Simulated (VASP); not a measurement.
Cs4Sn2I11 (a cell with a defect), 17 atoms in the cell. The cell holds a defect, 17 atoms: a = 7.978 Å, b = 7.978 Å, c = 11.283 Å, α = 90.00°, β = 90.00°, γ = 90.00°.  This cell differs from its parent crystal: atoms taken out, then relaxed in part.

- Program: VASP 6.6.1
- Task: single point
- Functional: LDA
- Potentials or basis: VASP PAW LDA potentials, release 64 (Cs_sv, Sn_d, I)
- Cutoff: 400 eV
- k mesh: 3 × 3 × 3
- Occupations: gaussian, width 0.1 eV
- Spin: no spin polarisation
- Dipole correction: no
- Further INCAR settings: ALGO = Normal; EDIFF = 1e-06; NBANDS = 84

Potentials or basis: VASP PAW LDA potentials, release 64 (Cs_sv, Sn_d, I).

The run is started by

```bash
$ cat potpaw_LDA.64/Cs_sv/POTCAR potpaw_LDA.64/Sn_d/POTCAR potpaw_LDA.64/I/POTCAR > POTCAR
$ mpirun -np 1 vasp_std > vasp.out
```

Hardware: 1 thread of Intel(R) Xeon(R) Platinum 8259CL CPU @ 2.50GHz (Skylake/Cascade Lake), on a shared host.

Problem. Estimate the wall time of this run.

Solution. It took 6.7 min on 1 thread of Intel(R) Xeon(R) Platinum 8259CL CPU @ 2.50GHz (Skylake/Cascade Lake), on a shared host, peak memory 0.5 GiB. Counts: scf iterations 17, k points 6.
